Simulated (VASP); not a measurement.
# CoO (R3m) in VASP: single point with LDA

Aim: the single point of CoO with LDA.

All numbers are computed with VASP 6.6.1; they aren't measurements. Logs are shortened: lines on timing, memory, paths and dates and some standing lists are left out, and cuts for length are marked.

**1. The cell of the first run**

Symmetry: R3m, No. 160, trigonal system. The conventional cell has a = 3.051 Å, b = 3.051 Å, c = 14.605 Å, α = 90.00°, β = 90.00°, γ = 120.00°. Co (site symmetry 3m) has 4 O at 1.82 to 1.85 Å within 2.4 Å. Within 2.4 Å of Co (site symmetry 3m) lie 4 O at 1.82 to 1.92 Å. O (site symmetry 3m) has 4 Co at 1.82 Å within 2.4 Å. Within 2.5 Å of O (site symmetry 3m) lie 4 Co at 1.85 to 1.92 Å.

**2. Single point, LDA, collinear spin, antiferromagnetic start**

INCAR reads:

```
SYSTEM = CoO
  PREC = Accurate
  ENCUT = 600
  EDIFF = 1E-6
  ISMEAR = 0
  SIGMA = 0.1
  LREAL = .FALSE.
  LASPH = .TRUE.
  NELM = 200
  ALGO = Normal
  ISIF = 2
  LWAVE = .FALSE.
  LCHARG = .FALSE.
  ISPIN = 2
  MAGMOM = -2.06 2.07 -0.15 0.15
  LORBIT = 11
  LMAXMIX = 4
  GGA = CA
  NBANDS = 27
  GGA_COMPAT = .FALSE.
```

KPOINTS reads:

```
Automatic mesh
0
G
  6 6 6
  0 0 0
```

POSCAR reads:

```
CoO
1.0
    1.5257011991      0.8808639980      4.8682920762
   -1.5257011991      0.8808639980      4.8682920762
    0.0000000000     -1.7617279960      4.8682920762
Co O
2 2
Direct
    1.0060747172      1.0060747172      1.0060747172
    0.4944928794      0.4944928794      0.4944928794
    0.3701310100      0.3701310100      0.3701310100
    0.8793007434      0.8793007434      0.8793007434
```

Potentials or basis: VASP PAW LDA potentials, release 64 (Co, O).

Started as:

```bash
cat potpaw_LDA.64/Co/POTCAR potpaw_LDA.64/O/POTCAR > POTCAR
mpirun -np 1 vasp_std > vasp.out
```

OUTCAR:

```text
SYSTEM = CoO
   PREC = Accurate
   ENCUT = 600
   EDIFF = 1E-6
   ISMEAR = 0
   LREAL = .FALSE.
   LASPH = .TRUE.
   NELM = 200
   ISIF = 2
   ISPIN = 2
   LORBIT = 11
   GGA = CA

 ion  position               nearest neighbor table
   1  0.006  0.006  0.006-   3 1.82   3 1.82   3 1.82   4 1.85   2 2.87   2 2.87   2 2.87
   2  0.494  0.494  0.494-   3 1.82   4 1.92   4 1.92   4 1.92   1 2.87   1 2.87   1 2.87
   3  0.370  0.370  0.370-   2 1.82   1 1.82   1 1.82   1 1.82
   4  0.879  0.879  0.879-   1 1.85   2 1.92   2 1.92   2 1.92

  LATTYP: Found a trigonal (rhomboedric) cell.
 ALAT       =     5.1772534486
 COS(alpha) =     0.8263118783

  Lattice vectors:

 A1 = (   1.5257011991,   0.8808639980,   4.8682920762)
 A2 = (  -1.5257011991,   0.8808639980,   4.8682920762)
 A3 = (   0.0000000000,  -1.7617279960,   4.8682920762)

Analysis of symmetry for initial positions (statically):
=====================================================================
 Subroutine PRICEL returns:
 Original cell was already a primitive cell.

 Routine SETGRP: Setting up the symmetry group for a
 trigonal (rhombohedral) supercell.

 Subroutine GETGRP returns: Found  6 space group operations
 (whereof  6 operations were pure point group operations)
 out of a pool of 12 trial point group operations.

The static configuration has the point symmetry C_3v.

Analysis of symmetry for dynamics (positions and initial velocities):
=====================================================================
 Subroutine PRICEL returns:
 Original cell was already a primitive cell.

 Routine SETGRP: Setting up the symmetry group for a
 trigonal (rhombohedral) supercell.

 Subroutine GETGRP returns: Found  6 space group operations
 (whereof  6 operations were pure point group operations)
 out of a pool of 12 trial point group operations.

The dynamic configuration has the point symmetry C_3v.

Analysis of structural, dynamic, and magnetic symmetry:
=====================================================================
 Subroutine PRICEL returns:
 Original cell was already a primitive cell.

 Routine SETGRP: Setting up the symmetry group for a
 trigonal (rhombohedral) supercell.

 Subroutine GETGRP returns: Found  6 space group operations
 (whereof  6 operations were pure point group operations)
 out of a pool of 12 trial point group operations.

The overall configuration has the point symmetry C_3v.

 Subroutine INISYM returns: Found  6 space group operations
 (whereof  6 operations are pure point group operations),
 and found     1 'primitive' translations

----------------------------------------------------------------------------------------

                                     Primitive cell

  volume of cell :      39.2560

  direct lattice vectors                    reciprocal lattice vectors
     1.525701199  0.880863998  4.868292076     0.327718167  0.189208172  0.068470282
    -1.525701199  0.880863998  4.868292076    -0.327718167  0.189208172  0.068470282
     0.000000000 -1.761727996  4.868292076     0.000000000 -0.378416344  0.068470282

  length of vectors
     5.177253449  5.177253449  5.177253449     0.384560930  0.384560930  0.384560930

  position of ions in fractional coordinates (direct lattice)
     0.006074717  0.006074717  0.006074717
     0.494492879  0.494492879  0.494492879
     0.370131010  0.370131010  0.370131010
     0.879300743  0.879300743  0.879300743

  ion indices of the primitive-cell ions
   primitive index   ion index
                 1           1
                 2           2
                 3           3
                 4           4

----------------------------------------------------------------------------------------

 KPOINTS: Automatic mesh

Automatic generation of k-mesh.
 Grid dimensions read from file:
 generate k-points for:    6    6    6

 Generating k-lattice:

  Cartesian coordinates                     Fractional coordinates (reciprocal lattice)
     0.054619694  0.031534695  0.011411714     0.166666667 -0.000000000  0.000000000
    -0.054619694  0.031534695  0.011411714    -0.000000000  0.166666667  0.000000000
     0.000000000 -0.063069391  0.011411714     0.000000000  0.000000000  0.166666667

  Length of vectors
     0.064093488  0.064093488  0.064093488

  Shift w.r.t. Gamma in fractional coordinates (k-lattice)
     0.000000000  0.000000000  0.000000000

 Subroutine IBZKPT returns following result:
 ===========================================

 Found     32 irreducible k-points:

 Following reciprocal coordinates:
            Coordinates               Weight
  0.000000  0.000000  0.000000      1.000000
  0.166667  0.000000  0.000000      6.000000
  0.333333  0.000000  0.000000      6.000000
  0.500000  0.000000  0.000000      3.000000
  0.166667  0.166667  0.000000      6.000000
  0.333333  0.166667  0.000000     12.000000
[... 16 lines left out ...]
  0.500000  0.500000  0.166667      6.000000
 -0.333333  0.500000  0.166667     12.000000
 [... further k-points ...]
   k-points           NKPTS =     32   k-points in BZ     NKDIM =     32   number of bands    NBANDS=     27
   number of dos      NEDOS =    301   number of ions     NIONS =      4
   total plane-waves  NPLWV =  74088
   dimension x,y,z NGX =    42 NGY =   42 NGZ =   42
   dimension x,y,z NGXF=    84 NGYF=   84 NGZF=   84
   ions per type =               2   2
   NGX,Y,Z   is equivalent  to a cutoff of  13.49, 13.49, 13.49 a.u.
   NGXF,Y,Z  is equivalent  to a cutoff of  26.97, 26.97, 26.97 a.u.
 SYSTEM =  CoO
   PREC   = accura    normal or accurate (medium, high low for compatibility)
   ISTART =      0    job   : 0-new  1-cont  2-samecut
   ICHARG =      2    charge: 1-file 2-atom 10-const
   ISPIN  =      2    spin polarized calculation?
   LNONCOLLINEAR =      F non collinear calculations
   LSORBIT =      F    spin-orbit coupling
   LASPH  =      T    aspherical Exc in radial PAW
   ENCUT  =  600.0 eV  44.10 Ry    6.64 a.u.  10.34 10.34 10.34*2*pi/ulx,y,z
   NELM   =    200;   NELMIN=  2; NELMDL= -5     # of ELM steps
   EDIFF  = 0.1E-05   stopping-criterion for ELM
   LREAL  =      F    real-space projection
   EDIFFG = 0.1E-04   stopping-criterion for IOM
   NSW    =      0    number of steps for IOM
   IBRION =     -1    ionic relax: 0-MD 1-quasi-New 2-CG
   NFREE  =      0    steps in history (QN), initial steepest desc. (CG)
   ISIF   =      2    stress and relaxation
   ISYM   =      2    0-nonsym 1-usesym 2-fastsym
   POTIM  = 0.5000    time-step for ionic-motion
   TEBEG  =    0.0;   TEEND  =   0.0 temperature during run
   PSTRESS=    0.0 pullay stress
   NELECT =      30.0000    total number of electrons
   NUPDOWN=      -1.0000    fix difference up-down
   EMIN   =  10.00;   EMAX   =-10.00  energy-range for DOS
   EFERMI =   0.00;   METHOD = LEGACY
   ISMEAR =     0;   SIGMA  =   0.10  broadening in eV -4-tet -1-fermi 0-gaus
   EFERMI_NEDOS =   21; number of points for ismear=-14 and -15
   IALGO  =     38    algorithm
   IMIX   =      4    mixing-type and parameters
     AMIX     =   0.40;   BMIX     =  1.00
     AMIX_MAG =   1.60;   BMIX_MAG =  1.00
  volume/ion in A,a.u.               =       9.81        66.23
  Fermi-wavevector in a.u.,A,eV,Ry     =   1.496740  2.828429 30.480208  2.240232
  Thomas-Fermi vector in A             =   2.608718
   LORBIT       =     11    0 simple, 1 ext, 2 COOP (PROOUT), +10 PAW based schemes
   GGA     = CA    functional components
   LHFCALC =     F    Hartree Fock is set to
   AEXX    =    0.0000 exact exchange contribution
   IVDW    =     0    specifies the selected vdW correction
   LEPSILON=     F    determine dielectric tensor
   LRPA    =     F    only Hartree local field effects (RPA)
 spin polarized calculation
 Gauss-broadening in eV      SIGMA  =   0.10
  energy-cutoff  :      600.00
  volume of cell :       39.26
 maximum number of plane-waves:      1324
 NGX is ok and might be reduce to    42

 number of electron      30.0000001 magnetization       1.0725270

 Free energy of the ion-electron system (eV)
  ---------------------------------------------------
  ext. energy  EPLUGINS =         0.00000000
  ---------------------------------------------------
  free energy    TOTEN  =       -30.47502783 eV

  energy without entropy =      -30.46206568  energy(sigma->0) =      -30.46854675

 E-fermi :   7.7366     XC(G=0): -12.5852

 val. band max:        7.7251285310   @ k =   0.3333   0.1667   0.1667
 cond. band min:       7.7473838531   @ k =  -0.3333   0.5000   0.3333
 fundamental gap:      0.0222553221
 Fermi energy:         7.7366483721

 spin component 1

 k-point     1 :       0.0000    0.0000    0.0000
  band No.  band energies     occupation
      1     -13.6698      1.00000
      2     -12.2425      1.00000
      3      -0.5090      1.00000
      4       0.2737      1.00000
      5       0.2737      1.00000
      6       0.8169      1.00000
[... 19 lines left out ...]
     26      23.7257      0.00000
     27      26.4854      0.00000
[... 667 lines left out ...]
      5       0.6395      1.00000
      6       1.2640      1.00000
[... 19 lines left out ...]
     26      23.2497      0.00000
     27      24.0801      0.00000

 [... further k-points ...]

 spin component 2

 k-point     1 :       0.0000    0.0000    0.0000
  band No.  band energies     occupation
      1     -13.6798      1.00000
      2     -12.0232      1.00000
      3      -0.4594      1.00000
      4       0.0914      1.00000
      5       0.0914      1.00000
      6       1.0878      1.00000
[... 19 lines left out ...]
     26      23.7962      0.00000
     27      26.5517      0.00000
[... 667 lines left out ...]
      5       0.5736      1.00000
      6       1.4660      1.00000
[... 19 lines left out ...]
     26      23.3278      0.00000
     27      24.1374      0.00000

 [... further k-points ...]

------------------------ aborting loop because EDIFF is reached ----------------------------------------

  FORCE on cell =-STRESS in cart. coord.  units (eV):
  Direction    XX          YY          ZZ          XY          YZ          ZX
  --------------------------------------------------------------------------------------
  -------------------------------------------------------------------------------------
  Total       -0.1507858     -0.1507858     -0.1102148      0.0000000      0.0000000      0.0000000
  in kB       -6.1541035     -6.1541035     -4.4982568      0.0000000      0.0000000      0.0000000
  external PRESSURE =      -5.6021546 kB  Pullay stress =       0.0000000 kB

 VOLUME and BASIS-vectors are now :
 -----------------------------------------------------------------------------
  energy-cutoff  :      600.00
  volume of cell :       39.26
      direct lattice vectors                 reciprocal lattice vectors
     1.525701199  0.880863998  4.868292076     0.327718167  0.189208172  0.068470282
    -1.525701199  0.880863998  4.868292076    -0.327718167  0.189208172  0.068470282
     0.000000000 -1.761727996  4.868292076     0.000000000 -0.378416344  0.068470282

 POSITION                                       TOTAL-FORCE (eV/Angst)
 -----------------------------------------------------------------------------------
      0.00000      0.00000      0.08872         0.000000      0.000000      0.023023
      0.00000      0.00000      7.22201         0.000000      0.000000      0.064501
      0.00000      0.00000      5.40572         0.000000     -0.000000     -0.078627
      0.00000      0.00000     12.84208         0.000000      0.000000     -0.008898
 -----------------------------------------------------------------------------------
    total drift:                               -0.000000     -0.000000      0.000345

  FREE ENERGIE OF THE ION-ELECTRON SYSTEM (eV)
  ---------------------------------------------------
  free  energy   TOTEN  =       -30.4750278287 eV

  energy  without entropy=      -30.4620656773  energy(sigma->0) =      -30.46854675

 total charge

# of ion       s       p       d       tot
------------------------------------------
    1        0.421   0.632   7.456   8.508
    2        0.385   0.546   7.353   8.284
    3        1.548   3.467   0.000   5.015
    4        1.544   3.427   0.000   4.971
--------------------------------------------------
tot          3.899   8.071  14.809  26.779

 magnetization (x)

# of ion       s       p       d       tot
------------------------------------------
    1       -0.003  -0.023  -0.739  -0.764
    2        0.006   0.039   1.648   1.693
    3       -0.002  -0.018   0.000  -0.021
    4        0.012   0.129   0.000   0.140
--------------------------------------------------
tot          0.013   0.126   0.909   1.048
```

Run time: 3.6 min. Hardware: 1 thread of Intel Xeon Platinum 8375C at 2.90GHz (Ice Lake), shared host; peak memory 0.26 GiB.

What came out:

| Item | Value |
| --- | --- |
| Free energy | -30.4750 eV |
| Pressure | -0.6 GPa |
| Largest force | 0.079 eV/Å |
| Net moment | 1.07 μB per cell |
| Site moments | Co -0.76, +1.69; O -0.02, +0.14 μB |
| Valence electrons inside the program's atomic spheres | Co 8.51, 8.28; O 5.01, 4.97 |

Forces on the atoms (eV/Å):
```
Co   0.000  0.000  0.023
Co   0.000  0.000  0.065
O    0.000  0.000 -0.079
O    0.000  0.000 -0.009
```

Levels at points of the mesh, in eV from the Fermi level:
Spin up:
| k point | band 14 | band 15 | band 16 | band 17 | band 18 | band 19 |
| --- | --- | --- | --- | --- | --- | --- |
| (0.00, 0.00, 0.00) | -0.12 | -0.12 | 0.52 | 1.32 | 1.74 | 1.74 |
| (0.50, 0.00, 0.00) | -1.23 | -0.38 | -0.15 | 0.11 | 0.30 | 6.23 |
| (0.50, 0.50, 0.00) | -1.10 | -0.99 | -0.78 | 0.33 | 0.70 | 5.74 |
| (0.50, 0.50, 0.50) | 0.36 | 0.36 | 0.45 | 1.65 | 1.65 | 2.72 |
Spin down:
| k point | band 11 | band 12 | band 13 | band 14 | band 15 | band 16 | band 17 | band 18 |
| --- | --- | --- | --- | --- | --- | --- | --- | --- |
| (0.00, 0.00, 0.00) | -1.62 | -0.94 | -0.94 | 0.60 | 0.60 | 0.65 | 1.66 | 1.75 |
| (0.50, 0.00, 0.00) | -1.84 | -1.63 | -0.83 | -0.45 | -0.22 | 0.38 | 0.51 | 0.78 |
| (0.50, 0.50, 0.00) | -1.75 | -1.32 | -0.90 | -0.59 | -0.37 | 0.07 | 0.78 | 0.85 |
| (0.50, 0.50, 0.50) | -1.10 | -1.10 | -0.36 | 0.41 | 1.11 | 1.11 | 1.56 | 1.56 |

Caveat: the k points lie up to 0.40 Å⁻¹ apart; semilocal functionals often make such compounds metallic where correlation or magnetic order opens a gap, which also shifts bond lengths. With open d or f shells a metallic result of LDA can be an artefact of self-interaction; +U or a hybrid may open a gap.
